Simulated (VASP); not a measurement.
# V (Im-3m) in VASP: notebook

V is run at these levels: LDA; tasks: single point.

All numbers are computed with VASP 6.6.1; they aren't measurements. Logs are shortened: lines on timing, memory, paths and dates and some standing lists are left out, and cuts for length are marked.

## Step 1: The cell of the first run

It takes space group Im-3m (No. 229, cubic). Conventional cell: a = 2.950 Å, b = 2.950 Å, c = 2.950 Å, α = 90.00°, β = 90.00°, γ = 90.00°. Within 3.4 Å of V (site symmetry m-3m) lie 14 V at 2.55 to 2.95 Å.

## Step 2: Single point, LDA

File INCAR:

```
ALGO     = Normal         # electronic algorithm
EDIFF    = 1E-6           # SCF threshold, eV
ENCUT    = 500            # plane-wave cutoff, eV
GGA_COMPAT= F            
ISIF     = 2              # what is computed and relaxed
ISMEAR   = 0              # smearing method
LASPH    = T              # aspherical terms in the spheres
LCHARG   = F              # write CHGCAR
LREAL    = F              # projectors in reciprocal space
LWAVE    = F              # write WAVECAR
NBANDS   = 12             # bands
NELM     = 120            # most SCF steps
PREC     = Accurate       # precision mode
SIGMA    = 0.1            # smearing width, eV
```

File KPOINTS:

```
k-points
0
Gamma
  8 8 8
```

File POSCAR:

```
V
1.0
   -1.4750000000      1.4750000000      1.4750000000
    1.4750000000     -1.4750000000      1.4750000000
    1.4750000000      1.4750000000     -1.4750000000
V
1
Direct
    0.0000000000      0.0000000000      0.0000000000
```

Potentials or basis: VASP PAW LDA potentials, release 64 (V_sv).

Run with:

```bash
> cat potpaw_LDA.64/V_sv/POTCAR > POTCAR
> mpirun -np 1 vasp_std > vasp.out
```

OUTCAR:

```text
EDIFF = 1E-6
   ENCUT = 500
   ISIF = 2
   ISMEAR = 0
   LASPH = T
   LREAL = F
   NELM = 120
   PREC = Accurate

 ion  position               nearest neighbor table
   1  0.000  0.000  0.000-

  LATTYP: Found a body centered cubic cell.
 ALAT       =     2.9500000000

  Lattice vectors:

 A1 = (  -1.4750000000,   1.4750000000,   1.4750000000)
 A2 = (   1.4750000000,  -1.4750000000,   1.4750000000)
 A3 = (   1.4750000000,   1.4750000000,  -1.4750000000)

Analysis of symmetry for initial positions (statically):
=====================================================================
 Subroutine PRICEL returns:
 Original cell was already a primitive cell.

 Routine SETGRP: Setting up the symmetry group for a
 body centered cubic supercell.

 Subroutine GETGRP returns: Found 48 space group operations
 (whereof 48 operations were pure point group operations)
 out of a pool of 48 trial point group operations.

The static configuration has the point symmetry O_h .

Analysis of symmetry for dynamics (positions and initial velocities):
=====================================================================
 Subroutine PRICEL returns:
 Original cell was already a primitive cell.

 Routine SETGRP: Setting up the symmetry group for a
 body centered cubic supercell.

 Subroutine GETGRP returns: Found 48 space group operations
 (whereof 48 operations were pure point group operations)
 out of a pool of 48 trial point group operations.

The dynamic configuration has the point symmetry O_h .

 Subroutine INISYM returns: Found 48 space group operations
 (whereof 48 operations are pure point group operations),
 and found     1 'primitive' translations

----------------------------------------------------------------------------------------

                                     Primitive cell

  volume of cell :      12.8362

  direct lattice vectors                    reciprocal lattice vectors
    -1.475000000  1.475000000  1.475000000     0.000000000  0.338983051  0.338983051
     1.475000000 -1.475000000  1.475000000     0.338983051  0.000000000  0.338983051
     1.475000000  1.475000000 -1.475000000     0.338983051  0.338983051  0.000000000

  length of vectors
     2.554774941  2.554774941  2.554774941     0.479394428  0.479394428  0.479394428

  position of ions in fractional coordinates (direct lattice)
     0.000000000  0.000000000  0.000000000

  ion indices of the primitive-cell ions
   primitive index   ion index
                 1           1

----------------------------------------------------------------------------------------

 KPOINTS: k-points

Automatic generation of k-mesh.
 Grid dimensions read from file:
 generate k-points for:    8    8    8

 Generating k-lattice:

  Cartesian coordinates                     Fractional coordinates (reciprocal lattice)
     0.000000000  0.042372881  0.042372881     0.125000000  0.000000000  0.000000000
     0.042372881  0.000000000  0.042372881     0.000000000  0.125000000  0.000000000
     0.042372881  0.042372881  0.000000000     0.000000000  0.000000000  0.125000000

  Length of vectors
     0.059924303  0.059924303  0.059924303

  Shift w.r.t. Gamma in fractional coordinates (k-lattice)
     0.000000000  0.000000000  0.000000000

 Subroutine IBZKPT returns following result:
 ===========================================

 Found     29 irreducible k-points:

 Following reciprocal coordinates:
            Coordinates               Weight
  0.000000  0.000000  0.000000      1.000000
  0.125000  0.000000  0.000000     12.000000
  0.250000  0.000000  0.000000     12.000000
  0.375000  0.000000  0.000000     12.000000
  0.500000  0.000000  0.000000      6.000000
  0.125000  0.125000  0.000000     24.000000
[... 16 lines left out ...]
 -0.250000  0.250000  0.250000      6.000000
 -0.375000  0.375000  0.250000     24.000000
 [... further k-points ...]
   k-points           NKPTS =     29   k-points in BZ     NKDIM =     29   number of bands    NBANDS=     12
   number of dos      NEDOS =    301   number of ions     NIONS =      1
   total plane-waves  NPLWV =   8000
   dimension x,y,z NGX =    20 NGY =   20 NGZ =   20
   dimension x,y,z NGXF=    40 NGYF=   40 NGZF=   40
   ions per type =               1
   NGX,Y,Z   is equivalent  to a cutoff of  13.01, 13.01, 13.01 a.u.
   NGXF,Y,Z  is equivalent  to a cutoff of  26.03, 26.03, 26.03 a.u.
 SYSTEM =  unknown system
   PREC   = accura    normal or accurate (medium, high low for compatibility)
   ISTART =      0    job   : 0-new  1-cont  2-samecut
   ICHARG =      2    charge: 1-file 2-atom 10-const
   ISPIN  =      1    spin polarized calculation?
   LNONCOLLINEAR =      F non collinear calculations
   LSORBIT =      F    spin-orbit coupling
   LASPH  =      T    aspherical Exc in radial PAW
   ENCUT  =  500.0 eV  36.75 Ry    6.06 a.u.   4.66  4.66  4.66*2*pi/ulx,y,z
   NELM   =    120;   NELMIN=  2; NELMDL= -5     # of ELM steps
   EDIFF  = 0.1E-05   stopping-criterion for ELM
   LREAL  =      F    real-space projection
   EDIFFG = 0.1E-04   stopping-criterion for IOM
   NSW    =      0    number of steps for IOM
   IBRION =     -1    ionic relax: 0-MD 1-quasi-New 2-CG
   NFREE  =      0    steps in history (QN), initial steepest desc. (CG)
   ISIF   =      2    stress and relaxation
   ISYM   =      2    0-nonsym 1-usesym 2-fastsym
   POTIM  = 0.5000    time-step for ionic-motion
   TEBEG  =    0.0;   TEEND  =   0.0 temperature during run
   PSTRESS=    0.0 pullay stress
   NELECT =      13.0000    total number of electrons
   NUPDOWN=      -1.0000    fix difference up-down
   EMIN   =  10.00;   EMAX   =-10.00  energy-range for DOS
   EFERMI =   0.00;   METHOD = LEGACY
   ISMEAR =     0;   SIGMA  =   0.10  broadening in eV -4-tet -1-fermi 0-gaus
   EFERMI_NEDOS =   21; number of points for ismear=-14 and -15
   IALGO  =     38    algorithm
   IMIX   =      4    mixing-type and parameters
     AMIX     =   0.40;   BMIX     =  1.00
     AMIX_MAG =   1.60;   BMIX_MAG =  1.00
  volume/ion in A,a.u.               =      12.84        86.62
  Fermi-wavevector in a.u.,A,eV,Ry     =   1.644033  3.106772 36.774443  2.702845
  Thomas-Fermi vector in A             =   2.734067
   LORBIT       =      0    0 simple, 1 ext, 2 COOP (PROOUT), +10 PAW based schemes
   GGA     = CA    functional components
   LHFCALC =     F    Hartree Fock is set to
   AEXX    =    0.0000 exact exchange contribution
   IVDW    =     0    specifies the selected vdW correction
   LEPSILON=     F    determine dielectric tensor
   LRPA    =     F    only Hartree local field effects (RPA)
 non-spin polarized calculation
 Gauss-broadening in eV      SIGMA  =   0.10
  energy-cutoff  :      500.00
  volume of cell :       12.84
 maximum number of plane-waves:       337
   NGX =  9   NGY =  9   NGZ =  9

 number of electron      13.0000006 magnetization

 Free energy of the ion-electron system (eV)
  ---------------------------------------------------
  ext. energy  EPLUGINS =         0.00000000
  ---------------------------------------------------
  free energy    TOTEN  =        -9.97119853 eV

  energy without entropy =       -9.96401781  energy(sigma->0) =       -9.96760817

 E-fermi :  10.0923     XC(G=0): -13.4897

 val. band max:       10.0868056777   @ k =  -0.2500   0.2500   0.1250
 cond. band min:      10.1981994248   @ k =   0.5000   0.5000   0.1250
 fundamental gap:      0.1113937471
 Fermi energy:        10.0923249602

 k-point     1 :       0.0000    0.0000    0.0000
  band No.  band energies     occupation
      1     -52.7825      2.00000
      2     -26.3997      2.00000
      3     -26.3997      2.00000
      4     -26.3997      2.00000
      5       3.4878      2.00000
      6      10.5140      0.00000
      7      10.5140      0.00000
      8      10.5140      0.00000
      9      12.6345      0.00000
     10      12.6345      0.00000
     11      31.0141      0.00000
     12      31.0141      0.00000

 k-point     2 :       0.1250    0.0000    0.0000
  band No.  band energies     occupation
      1     -52.7462      2.00000
      2     -26.5650      2.00000
      3     -26.4496      2.00000
      4     -26.4011      2.00000
      5       4.1311      2.00000
      6      10.2400      0.03671
      7      10.4256      0.00000
      8      10.9893      0.00000
      9      12.3713      0.00000
     10      12.6563      0.00000
     11      30.0207      0.00000
     12      30.8191      0.00000

 k-point     3 :       0.2500    0.0000    0.0000
  band No.  band energies     occupation
      1     -52.6576      2.00000
      2     -26.9531      2.00000
      3     -26.5686      2.00000
      4     -26.4046      2.00000
      5       5.6922      2.00000
      6       9.6302      2.00000
      7      10.0801      1.13739
      8      12.2569      0.00000
      9      12.2944      0.00000
     10      12.7560      0.00000
     11      26.9073      0.00000
     12      29.1801      0.00000
[... 286 lines left out ...]
 k-point    23 :      -0.2500    0.2500    0.2500
  band No.  band energies     occupation
      1     -52.5521      2.00000
      2     -26.9760      2.00000
      3     -26.7542      2.00000
      4     -26.7542      2.00000
      5       7.2382      2.00000
      6       9.4324      2.00000
      7      10.9949      0.00000
      8      10.9949      0.00000
      9      12.1803      0.00000
     10      13.9572      0.00000
     11      28.0885      0.00000
     12      28.5144      0.00000

 k-point    24 :      -0.3750    0.3750    0.2500
  band No.  band energies     occupation
      1     -52.4766      2.00000
      2     -27.1950      2.00000
      3     -26.8826      2.00000
      4     -26.7879      2.00000
      5       7.8202      2.00000
      6       8.4931      2.00000
      7      11.0075      0.00000
      8      11.6400      0.00000
      9      13.4744      0.00000
     10      15.4611      0.00000
     11      23.9194      0.00000
     12      26.2114      0.00000

 [... further k-points ...]

------------------------ aborting loop because EDIFF is reached ----------------------------------------

  FORCE on cell =-STRESS in cart. coord.  units (eV):
  Direction    XX          YY          ZZ          XY          YZ          ZX
  --------------------------------------------------------------------------------------
  -------------------------------------------------------------------------------------
  Total       -0.4611321     -0.4611321     -0.4611321      0.0000000     -0.0000000      0.0000000
  in kB      -57.5572341    -57.5572341    -57.5572341      0.0000000     -0.0000000      0.0000000
  external PRESSURE =     -57.5572341 kB  Pullay stress =       0.0000000 kB

 VOLUME and BASIS-vectors are now :
 -----------------------------------------------------------------------------
  energy-cutoff  :      500.00
  volume of cell :       12.84
      direct lattice vectors                 reciprocal lattice vectors
    -1.475000000  1.475000000  1.475000000     0.000000000  0.338983051  0.338983051
     1.475000000 -1.475000000  1.475000000     0.338983051  0.000000000  0.338983051
     1.475000000  1.475000000 -1.475000000     0.338983051  0.338983051  0.000000000

 POSITION                                       TOTAL-FORCE (eV/Angst)
 -----------------------------------------------------------------------------------
      0.00000      0.00000      0.00000        -0.000000     -0.000000      0.000000
 -----------------------------------------------------------------------------------
    total drift:                                0.000000     -0.000000      0.000000

  FREE ENERGIE OF THE ION-ELECTRON SYSTEM (eV)
  ---------------------------------------------------
  free  energy   TOTEN  =        -9.9711985317 eV

  energy  without entropy=       -9.9640178128  energy(sigma->0) =       -9.96760817
```

Run time: 3.1 s. Hardware: 1 thread of Intel Xeon 8481C, shared host; peak memory 0.12 GiB.

Results:

```yaml
Free_energy: -9.9712 eV
Pressure: -5.8 GPa
Band_gap_on_the_k_mesh: zero (an odd number of electrons rules out a gap without spin polarisation)
```

Levels at points of the mesh, in eV from the Fermi level:
```csv
k point,band 3,band 4,band 5,band 6,band 7,band 8,band 9,band 10
"(0.00, 0.00, 0.00)",-36.49,-36.49,-6.60,0.42,0.42,0.42,2.54,2.54
"(0.50, 0.00, 0.00)",-36.83,-36.50,-3.33,-1.23,1.93,2.56,2.94,4.42
"(0.50, 0.50, 0.50)",-37.22,-37.22,-3.22,-3.22,4.00,4.00,4.00,10.69
```

Caveat: the k points lie up to 0.38 Å⁻¹ apart, too coarse for converged energies and pressures of a metal.

## Step 3: Single point, LDA

This run uses another cell than the first one, of 12.54 Å³/atom.

File INCAR:

```
SYSTEM = V
PREC = Accurate
ENCUT = 500
EDIFF = 1E-6
ISMEAR = 0
SIGMA = 0.1
LREAL = .FALSE.
LASPH = .TRUE.
NELM = 120
ALGO = Normal
ISIF = 2
LWAVE = .FALSE.
LCHARG = .FALSE.
GGA = CA
NBANDS = 12
GGA_COMPAT = .FALSE.
```

File KPOINTS:

```
regular mesh
0
G
  20 20 20
  0 0 0
```

File POSCAR:

```
V
1.0
   -1.4633914610      1.4633914610      1.4633914610
    1.4633914610     -1.4633914610      1.4633914610
    1.4633914610      1.4633914610     -1.4633914610
V
1
Direct
    0.0000000000      0.0000000000      0.0000000000
```

Potentials or basis: VASP PAW LDA potentials, release 64 (V_sv).

Run with:

```bash
> cat potpaw_LDA.64/V_sv/POTCAR > POTCAR
> mpirun -np 1 vasp_std > vasp.out
```

Run time: 21 s. Hardware: 1 thread of Intel Xeon 8481C, shared host; peak memory 0.14 GiB.

Results (log left out):

```
Free energy            : -9.9532 eV
Pressure               : 0.3 GPa
Band gap on the k mesh : zero (an odd number of electrons rules out a gap without spin polarisation)
```

Levels at points of the mesh, in eV from the Fermi level:
```csv
k point,band 2,band 3,band 4,band 5,band 6,band 7,band 8,band 9,band 10,band 11
"(0.00, 0.00, 0.00)",-36.46,-36.46,-36.46,-6.65,0.40,0.40,0.40,2.58,2.58,21.10
"(0.50, 0.00, 0.00)",-37.62,-36.81,-36.47,-3.43,-1.30,2.02,2.61,2.99,4.53,11.12
"(0.50, 0.50, 0.50)",-37.24,-37.24,-37.24,-3.36,-3.36,4.09,4.09,4.09,10.92,10.92
```

The gap in the log of VASP goes by the Fermi energy; the results here count the filled bands.